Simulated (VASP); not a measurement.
# Li7NbO6 (R3) in VASP: notebook

Runs on Li7NbO6. Level: PBEsol. Tasks: single point, relaxation of shape and atoms at fixed volume.

Program: VASP 6.6.1. These are calculated values, not measurements. Logs are shortened: lines on timing, memory, paths and dates and some standing lists are left out, and cuts for length are marked.

## (1) The cell of the first run

It takes space group R3 (No. 146, trigonal). The conventional cell has a = 5.610 Å, b = 5.610 Å, c = 14.774 Å, α = 90.00°, β = 90.00°, γ = 120.00°. Within 2.5 Å of Li (site symmetry 1) lie 4 O at 1.90 to 2.05 Å and 2 Li at 2.42 Å. Within 2.6 Å of Li (site symmetry 1) lie 4 O at 1.97 to 2.03 Å and 4 Li at 2.42 to 2.54 Å. Within 2.8 Å of Li (site symmetry 3) lie 6 O at 2.08 to 2.45 Å and 6 Li at 2.46 to 2.61 Å. Within 2.6 Å of Nb (site symmetry 3) lie 6 O at 1.99 to 2.05 Å. Within 2.6 Å of O (site symmetry 1) lie 5 Li at 1.97 to 2.08 Å and 1 Nb at 2.05 Å. Within 2.5 Å of O (site symmetry 1) lie 5 Li at 1.90 to 2.45 Å and 1 Nb at 1.99 Å.

## (2) Single point, PBEsol

Contents of INCAR:

```
ALGO     = Normal         # electronic algorithm
EDIFF    = 1E-6           # SCF threshold, eV
ENCUT    = 520            # plane-wave cutoff, eV
GGA      = PS             # functional
ISIF     = 2              # what is computed and relaxed
ISMEAR   = 0              # smearing method
LASPH    = T              # aspherical terms in the spheres
LCHARG   = F              # write CHGCAR
LREAL    = F              # projectors in reciprocal space
LWAVE    = F              # write WAVECAR
NBANDS   = 48             # bands
NELM     = 60             # most SCF steps
PREC     = Accurate       # precision mode
SIGMA    = 0.02           # smearing width, eV
```

Contents of KPOINTS:

```
k-points
0
Gamma
  6 6 6
```

Contents of POSCAR:

```
Li7NbO6
1.0
    2.8051687724      1.6195649459      4.9247496334
   -2.8051687724      1.6195649459      4.9247496334
    0.0000000000     -3.2391298917      4.9247496334
Li Nb O
7 1 6
Direct
    0.4982303758      0.7250394230      0.1188218717
    0.2311527448      0.9319621591      0.4917932948
    0.9319621591      0.4917932948      0.2311527448
    0.6502886244      0.6502886244      0.6502886244
    0.1188218717      0.4982303758      0.7250394230
    0.7250394230      0.1188218717      0.4982303758
    0.4917932948      0.2311527448      0.9319621591
    0.0016380644      0.0016380644      0.0016380644
    0.6452145013      0.8830846114      0.2299640569
    0.0717722688      0.7997934841      0.3721625196
    0.7997934841      0.3721625196      0.0717722688
    0.2299640569      0.6452145013      0.8830846114
    0.8830846114      0.2299640569      0.6452145013
    0.3721625196      0.0717722688      0.7997934841
```

Potentials or basis: VASP PAW PBE potentials, release 64 (Li_sv, Nb_sv, O).

Started as:

```
> cat potpaw_PBE.64/Li_sv/POTCAR potpaw_PBE.64/Nb_sv/POTCAR potpaw_PBE.64/O/POTCAR > POTCAR
> mpirun -np 1 vasp_std > vasp.out
```

OUTCAR:

```text
EDIFF = 1E-6
   ENCUT = 520
   GGA = PS
   ISIF = 2
   ISMEAR = 0
   LASPH = T
   LREAL = F
   NELM = 60
   PREC = Accurate

 ion  position               nearest neighbor table
   1  0.498  0.725  0.119-  11 1.90  14 1.98  10 2.04   9 2.05   2 2.42   3 2.42   7 2.54   8 2.73

   2  0.231  0.932  0.492-  13 1.97  12 1.98   9 2.00  10 2.03   1 2.42   5 2.42   4 2.46   6 2.54
                             8 2.71
   3  0.932  0.492  0.231-  12 1.97   9 1.98  13 2.00  11 2.03   6 2.42   1 2.42   4 2.46   5 2.54
                             8 2.71
   4  0.650  0.650  0.650-   9 2.08  13 2.08  12 2.08   3 2.46   2 2.46   7 2.46
   5  0.119  0.498  0.725-  10 1.90  11 1.98  14 2.04  12 2.05   7 2.42   2 2.42   3 2.54   8 2.73

   6  0.725  0.119  0.498-  14 1.90  10 1.98  11 2.04  13 2.05   3 2.42   7 2.42   2 2.54   8 2.73

   7  0.492  0.231  0.932-   9 1.97  13 1.98  12 2.00  14 2.03   5 2.42   6 2.42   4 2.46   1 2.54
                             8 2.71
   8  0.002  0.002  0.002-  10 1.99  11 1.99  14 1.99  13 2.05  12 2.05   9 2.05   2 2.71   7 2.71
                             3 2.71   6 2.73   1 2.73   5 2.73
   9  0.645  0.883  0.230-   7 1.97   3 1.98   2 2.00   8 2.05   1 2.05   4 2.08
  10  0.072  0.800  0.372-   5 1.90   6 1.98   8 1.99   2 2.03   1 2.04
  11  0.800  0.372  0.072-   1 1.90   5 1.98   8 1.99   3 2.03   6 2.04
  12  0.230  0.645  0.883-   3 1.97   2 1.98   7 2.00   8 2.05   5 2.05   4 2.08
  13  0.883  0.230  0.645-   2 1.97   7 1.98   3 2.00   8 2.05   6 2.05   4 2.08
  14  0.372  0.072  0.800-   6 1.90   1 1.98   8 1.99   7 2.03   5 2.04

  LATTYP: Found a trigonal (rhomboedric) cell.
 ALAT       =     5.8944992499
 COS(alpha) =     0.5470459435

  Lattice vectors:

 A1 = (   2.8051687724,   1.6195649459,   4.9247496334)
 A2 = (  -2.8051687724,   1.6195649459,   4.9247496334)
 A3 = (   0.0000000000,  -3.2391298917,   4.9247496334)

Analysis of symmetry for initial positions (statically):
=====================================================================
 Subroutine PRICEL returns:
 Original cell was already a primitive cell.

 Routine SETGRP: Setting up the symmetry group for a
 trigonal (rhombohedral) supercell.

 Subroutine GETGRP returns: Found  3 space group operations
 (whereof  3 operations were pure point group operations)
 out of a pool of 12 trial point group operations.

The static configuration has the point symmetry C_3 .

Analysis of symmetry for dynamics (positions and initial velocities):
=====================================================================
 Subroutine PRICEL returns:
 Original cell was already a primitive cell.

 Routine SETGRP: Setting up the symmetry group for a
 trigonal (rhombohedral) supercell.

 Subroutine GETGRP returns: Found  3 space group operations
 (whereof  3 operations were pure point group operations)
 out of a pool of 12 trial point group operations.

The dynamic configuration has the point symmetry C_3 .

 Subroutine INISYM returns: Found  3 space group operations
 (whereof  3 operations are pure point group operations),
 and found     1 'primitive' translations

----------------------------------------------------------------------------------------

                                     Primitive cell

  volume of cell :     134.2433

  direct lattice vectors                    reciprocal lattice vectors
     2.805168772  1.619564946  4.924749633     0.178242395  0.102908295  0.067685336
    -2.805168772  1.619564946  4.924749633    -0.178242395  0.102908295  0.067685336
     0.000000000 -3.239129892  4.924749633     0.000000000 -0.205816589  0.067685336

  length of vectors
     5.894499250  5.894499250  5.894499250     0.216660502  0.216660502  0.216660502

  position of ions in fractional coordinates (direct lattice)
     0.498230376  0.725039423  0.118821872
     0.231152745  0.931962159  0.491793295
     0.931962159  0.491793295  0.231152745
     0.650288624  0.650288624  0.650288624
     0.118821872  0.498230376  0.725039423
     0.725039423  0.118821872  0.498230376
     0.491793295  0.231152745  0.931962159
     0.001638064  0.001638064  0.001638064
     0.645214501  0.883084611  0.229964057
     0.071772269  0.799793484  0.372162520
     0.799793484  0.372162520  0.071772269
     0.229964057  0.645214501  0.883084611
     0.883084611  0.229964057  0.645214501
[... 33 lines left out ...]

  Length of vectors
     0.036110084  0.036110084  0.036110084

  Shift w.r.t. Gamma in fractional coordinates (k-lattice)
     0.000000000  0.000000000  0.000000000

 Subroutine IBZKPT returns following result:
 ===========================================

 Found     40 irreducible k-points:

 Following reciprocal coordinates:
            Coordinates               Weight
  0.000000  0.000000  0.000000      1.000000
  0.166667 -0.000000  0.000000      6.000000
  0.333333 -0.000000  0.000000      6.000000
  0.500000 -0.000000  0.000000      3.000000
  0.166667  0.166667  0.000000      6.000000
  0.333333  0.166667  0.000000      6.000000
[... 16 lines left out ...]
  0.333333  0.333333  0.166667      6.000000
  0.500000  0.333333  0.166667      6.000000
 [... further k-points ...]
   k-points           NKPTS =     40   k-points in BZ     NKDIM =     40   number of bands    NBANDS=     48
   number of dos      NEDOS =    301   number of ions     NIONS =     14
   total plane-waves  NPLWV = 110592
   dimension x,y,z NGX =    48 NGY =   48 NGZ =   48
   dimension x,y,z NGXF=    96 NGYF=   96 NGZF=   96
   ions per type =               7   1   6
   NGX,Y,Z   is equivalent  to a cutoff of  13.54, 13.54, 13.54 a.u.
   NGXF,Y,Z  is equivalent  to a cutoff of  27.08, 27.08, 27.08 a.u.
 SYSTEM =  unknown system
   PREC   = accura    normal or accurate (medium, high low for compatibility)
   ISTART =      0    job   : 0-new  1-cont  2-samecut
   ICHARG =      2    charge: 1-file 2-atom 10-const
   ISPIN  =      1    spin polarized calculation?
   LNONCOLLINEAR =      F non collinear calculations
   LSORBIT =      F    spin-orbit coupling
   LASPH  =      T    aspherical Exc in radial PAW
   ENCUT  =  520.0 eV  38.22 Ry    6.18 a.u.  10.96 10.96 10.96*2*pi/ulx,y,z
   NELM   =     60;   NELMIN=  2; NELMDL= -5     # of ELM steps
   EDIFF  = 0.1E-05   stopping-criterion for ELM
   LREAL  =      F    real-space projection
   EDIFFG = 0.1E-04   stopping-criterion for IOM
   NSW    =      0    number of steps for IOM
   IBRION =     -1    ionic relax: 0-MD 1-quasi-New 2-CG
   NFREE  =      0    steps in history (QN), initial steepest desc. (CG)
   ISIF   =      2    stress and relaxation
   ISYM   =      2    0-nonsym 1-usesym 2-fastsym
   POTIM  = 0.5000    time-step for ionic-motion
   TEBEG  =    0.0;   TEEND  =   0.0 temperature during run
   PSTRESS=    0.0 pullay stress
   NELECT =      70.0000    total number of electrons
   NUPDOWN=      -1.0000    fix difference up-down
   EMIN   =  10.00;   EMAX   =-10.00  energy-range for DOS
   EFERMI =   0.00;   METHOD = LEGACY
   ISMEAR =     0;   SIGMA  =   0.02  broadening in eV -4-tet -1-fermi 0-gaus
   EFERMI_NEDOS =   21; number of points for ismear=-14 and -15
   IALGO  =     38    algorithm
   IMIX   =      4    mixing-type and parameters
     AMIX     =   0.40;   BMIX     =  1.00
     AMIX_MAG =   1.60;   BMIX_MAG =  1.00
  volume/ion in A,a.u.               =       9.59        64.71
  Fermi-wavevector in a.u.,A,eV,Ry     =   1.317680  2.490054 23.623528  1.736280
  Thomas-Fermi vector in A             =   2.447704
   LORBIT       =      0    0 simple, 1 ext, 2 COOP (PROOUT), +10 PAW based schemes
   GGA     = PS    functional components
   LHFCALC =     F    Hartree Fock is set to
   AEXX    =    0.0000 exact exchange contribution
   IVDW    =     0    specifies the selected vdW correction
   LEPSILON=     F    determine dielectric tensor
   LRPA    =     F    only Hartree local field effects (RPA)
 non-spin polarized calculation
 Gauss-broadening in eV      SIGMA  =   0.02
  energy-cutoff  :      520.00
  volume of cell :      134.24
 maximum number of plane-waves:      3638
 NGX is ok and might be reduce to    48
   NGX = 21   NGY = 21   NGZ = 21

 number of electron      70.0000005 magnetization

 Free energy of the ion-electron system (eV)
  ---------------------------------------------------
  ext. energy  EPLUGINS =         0.00000000
  ---------------------------------------------------
  free energy    TOTEN  =       -86.60425099 eV

  energy without entropy =      -86.60425099  energy(sigma->0) =      -86.60425099

 E-fermi :   1.9807     XC(G=0): -10.0454

 val. band max:        1.8903361703   @ k =   0.0000   0.0000   0.0000
 cond. band min:       5.6468404164   @ k =   0.5000  -0.0000   0.0000
 fundamental gap:      3.7565042461
 Fermi energy:         1.9806825027

 k-point     1 :       0.0000    0.0000    0.0000
  band No.  band energies     occupation
      1     -52.3112      2.00000
      2     -40.7070      2.00000
      3     -40.3440      2.00000
      4     -40.3027      2.00000
      5     -40.3027      2.00000
      6     -40.1935      2.00000
[... 1189 lines left out ...]
     46      11.9760      0.00000
     47      12.6964      0.00000

 [... further k-points ...]

 [bands above 47 left out]

------------------------ aborting loop because EDIFF is reached ----------------------------------------

  FORCE on cell =-STRESS in cart. coord.  units (eV):
  Direction    XX          YY          ZZ          XY          YZ          ZX
  --------------------------------------------------------------------------------------
  -------------------------------------------------------------------------------------
  Total       -3.4002613     -3.4002613     -3.7493198      0.0000000     -0.0000000      0.0000000
  in kB      -40.5816875    -40.5816875    -44.7476570      0.0000004     -0.0000000      0.0000000
  external PRESSURE =     -41.9703440 kB  Pullay stress =       0.0000000 kB

 VOLUME and BASIS-vectors are now :
 -----------------------------------------------------------------------------
  energy-cutoff  :      520.00
  volume of cell :      134.24
      direct lattice vectors                 reciprocal lattice vectors
     2.805168772  1.619564946  4.924749633     0.178242395  0.102908295  0.067685336
    -2.805168772  1.619564946  4.924749633    -0.178242395  0.102908295  0.067685336
     0.000000000 -3.239129892  4.924749633     0.000000000 -0.205816589  0.067685336

 POSITION                                       TOTAL-FORCE (eV/Angst)
 -----------------------------------------------------------------------------------
     -0.63624      1.59629      6.60947        -0.002513     -0.006835      0.001499
     -1.96589      0.29076      8.15001         0.002020      0.015713      0.001671
      1.23475      1.55713      8.15001         0.012598     -0.009606      0.001671
      0.00000      0.00000      9.60753        -0.000000      0.000000      0.009311
     -1.06430     -1.34914      6.60947         0.007176      0.001241      0.001499
      1.70054     -0.24714      6.60947        -0.004663      0.005594      0.001499
      0.73114     -1.84789      8.15001        -0.014618     -0.006107      0.001671
      0.00000      0.00000      0.02420        -0.000000     -0.000000     -0.008891
     -0.66727      1.73030      8.65901         0.003162      0.009351      0.015644
     -2.04222      0.20607      6.12505        -0.009754      0.019998     -0.018954
      1.19958      1.66558      6.12505         0.022196     -0.001552     -0.018954
     -1.16485     -1.44302      8.65901        -0.009679     -0.001937      0.015644
      1.83211     -0.28728      8.65901         0.006517     -0.007414      0.015644
      0.84265     -1.87165      6.12505        -0.012442     -0.018447     -0.018954
 -----------------------------------------------------------------------------------
    total drift:                               -0.000000      0.000000     -0.000355

  FREE ENERGIE OF THE ION-ELECTRON SYSTEM (eV)
  ---------------------------------------------------
  free  energy   TOTEN  =       -86.6042509859 eV

  energy  without entropy=      -86.6042509859  energy(sigma->0) =      -86.60425099
```

Wall time 4.2 min (1 thread of Intel Xeon 6975P-C (Granite Rapids), shared host); peak memory 0.43 GiB.

Results:

```
Free energy            : -86.6043 eV
Largest force          : 0.029 eV/Å
Band gap on the k mesh : 3.76 eV, indirect (least direct gap 3.97 eV)
```

Forces on the atoms (eV/Å):
```
Li  -0.003 -0.007  0.001
Li   0.002  0.016  0.002
Li   0.013 -0.010  0.002
Li   0.000  0.000  0.009
Li   0.007  0.001  0.001
Li  -0.005  0.006  0.001
Li  -0.015 -0.006  0.002
Nb   0.000  0.000 -0.009
O    0.003  0.009  0.016
O   -0.010  0.020 -0.019
O    0.022 -0.002 -0.019
O   -0.010 -0.002  0.016
O    0.007 -0.007  0.016
O   -0.012 -0.018 -0.019
```

Levels at points of the mesh, in eV from the valence-band top:
```
           k point  band 32  band 33  band 34  band 35  band 36  band 37  band 38  band 39
(0.00, 0.00, 0.00)    -0.35    -0.22    -0.22     0.00     4.00     4.10     4.10     5.45
(0.50, 0.00, 0.00)    -0.45    -0.32    -0.28    -0.25     3.76     4.04     4.26     6.43
(0.50, 0.50, 0.00)    -0.47    -0.40    -0.25    -0.21     3.81     3.94     4.38     6.43
(0.50, 0.50, 0.50)    -0.39    -0.39    -0.19    -0.19     4.20     4.23     4.23     6.92
```

Caveat: the cutoff is under 1.25 times the usual one of these potentials, so pressure, stress and relaxed cells hold a basis-set (Pulay) error; the PAW data sets were made with another functional, which shifts forces and pressure a little.

## (3) Single point, PBEsol (volume scaled by 1.06, then relaxed in part)

Contents of INCAR:

```
SYSTEM = Li7NbO6
PREC = Accurate
ENCUT = 520
EDIFF = 1E-6
ISMEAR = 0
SIGMA = 0.02
LREAL = .False.
LASPH = .True.
NELM = 60
ALGO = Normal
ISIF = 2
LWAVE = .False.
LCHARG = .False.
GGA = PS
NBANDS = 48
```

Contents of KPOINTS:

```
regular mesh
0
Gamma
  6 6 6
  0 0 0
```

Contents of POSCAR:

```
Li7NbO6
1.0
    2.8180412728      1.6269968874      4.9284668823
   -2.8180412728      1.6269968874      4.9284668823
    0.0000000000     -3.2539937749      4.9284668823
Li Nb O
7 1 6
Direct
    0.4987439012      0.7248527061      0.1181975557
    0.2305866287      0.9324808277      0.4922764446
    0.9324808277      0.4922764446      0.2305866287
    0.6494425218      0.6494425218      0.6494425218
    0.1181975557      0.4987439012      0.7248527061
    0.7248527061      0.1181975557      0.4987439012
    0.4922764446      0.2305866287      0.9324808277
    0.0018480671      0.0018480671      0.0018480671
    0.6464217868      0.8828345220      0.2292578122
    0.0720342959      0.8006869481      0.3712539823
    0.8006869481      0.3712539823      0.0720342959
    0.2292578122      0.6464217868      0.8828345220
    0.8828345220      0.2292578122      0.6464217868
    0.3712539823      0.0720342959      0.8006869481
```

Potentials or basis: VASP PAW PBE potentials, release 64 (Li_sv, Nb_sv, O).

Started as:

```
> cat potpaw_PBE.64/Li_sv/POTCAR potpaw_PBE.64/Nb_sv/POTCAR potpaw_PBE.64/O/POTCAR > POTCAR
> mpirun -np 1 vasp_std > vasp.out
```

Run time: 3.6 min. Hardware: 1 thread of Intel Xeon 6975P-C (Granite Rapids), shared host; peak memory 0.42 GiB.

It converged, with:

```
Free energy            : -86.5692 eV
Largest force          : 0.032 eV/Å
Band gap on the k mesh : 3.74 eV, indirect (least direct gap 3.95 eV)
```

Forces on the atoms (eV/Å):
```
Li   0.001 -0.009  0.001
Li   0.003  0.020 -0.003
Li   0.015 -0.013 -0.003
Li   0.000  0.000  0.010
Li   0.007  0.005  0.001
Li  -0.008  0.004  0.001
Li  -0.019 -0.007 -0.003
Nb   0.000  0.000  0.000
O    0.001 -0.002  0.021
O   -0.006  0.021 -0.023
O    0.021 -0.005 -0.023
O    0.001  0.002  0.021
O   -0.002  0.000  0.021
O   -0.015 -0.016 -0.023
```

Levels at points of the mesh, in eV from the valence-band top:
| k point | band 31 | band 32 | band 33 | band 34 | band 35 | band 36 | band 37 | band 38 | band 39 | band 40 |
| --- | --- | --- | --- | --- | --- | --- | --- | --- | --- | --- |
| (0.00, 0.00, 0.00) | -0.35 | -0.35 | -0.22 | -0.22 | 0.00 | 3.98 | 4.08 | 4.08 | 5.37 | 7.63 |
| (0.50, 0.00, 0.00) | -0.54 | -0.45 | -0.32 | -0.27 | -0.24 | 3.74 | 4.03 | 4.24 | 6.36 | 6.60 |
| (0.50, 0.50, 0.00) | -0.68 | -0.47 | -0.39 | -0.24 | -0.20 | 3.79 | 3.93 | 4.36 | 6.36 | 6.87 |
| (0.50, 0.50, 0.50) | -0.94 | -0.39 | -0.39 | -0.19 | -0.19 | 4.18 | 4.21 | 4.21 | 6.85 | 7.21 |

Caveat: the cutoff is under 1.25 times the usual one of these potentials, so pressure, stress and relaxed cells hold a basis-set (Pulay) error; the PAW data sets were made with another functional, which shifts forces and pressure a little. A k mesh can miss the band edges.

[end of part 1 of 2]
